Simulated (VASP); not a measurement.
Al2GaN3: single point with PBE

The system is Al2GaN3.

```
CELL_PARAMETERS angstrom
3.36244 0.00000 0.00000
-1.68122 2.91196 0.00000
0.00000 0.00000 8.23625
ATOMIC_POSITIONS crystal
Al 0.00000 0.00000 0.00000
Al 0.33333 0.66667 0.66667
Ga 0.66667 0.33333 0.33333
N 0.66667 0.33333 0.08333
N 0.33333 0.66667 0.41667
N 0.00000 0.00000 0.75000
```

```json
{
  "Program": "VASP 6.6.1",
  "Task": "single point",
  "Functional": "PBE",
  "Potentials or basis": "VASP PAW PBE potentials, release 64 (Al, Ga_d, N)",
  "Cutoff": "520 eV",
  "k mesh": "6 × 6 × 2",
  "Occupations": "gaussian, width 0.1 eV",
  "Spin": "no spin polarisation"
}
```

| Quantity | Value |
| --- | --- |
| Pressure | -24.4 GPa |
| Largest force | 0.775 eV/Å |
| Band gap on the k mesh | 1.50 eV, direct |

Forces in eV/Å, atoms in the order of the input:
```
Al   0.000  0.000  0.079
Al   0.000  0.000  0.020
Ga   0.000  0.000 -0.077
N    0.000  0.000 -0.761
N    0.000  0.000  0.775
N    0.000  0.000 -0.037
```

Stress tensor (GPa, compression positive):
```
-24.39   0.00   0.00
  0.00 -24.39   0.00
  0.00   0.00 -24.49
```

Levels at points of the mesh, in eV from the valence-band top:
```tsv
k point	band 13	band 14	band 15	band 16	band 17	band 18	band 19	band 20	band 21	band 22
(0.00, 0.00, 0.00)	-0.51	-0.51	-0.09	0.00	0.00	1.50	4.08	4.66	7.90	8.33
(0.50, 0.00, 0.00)	-1.83	-1.77	-1.54	-1.07	-0.90	3.09	5.09	5.64	6.39	7.15
(0.00, 0.00, 0.50)	-0.69	-0.41	-0.41	-0.05	-0.05	2.81	3.35	4.67	7.98	8.85
(0.50, 0.00, 0.50)	-2.35	-1.62	-1.52	-0.65	-0.64	4.00	4.27	4.48	6.92	7.48
```

Run time: 59 s on 1 thread of AMD EPYC 7R13, with other jobs on the host, peak memory 0.19 GiB.

Expect the measured gap to be larger: semilocal functionals such as PBE lack the derivative discontinuity.
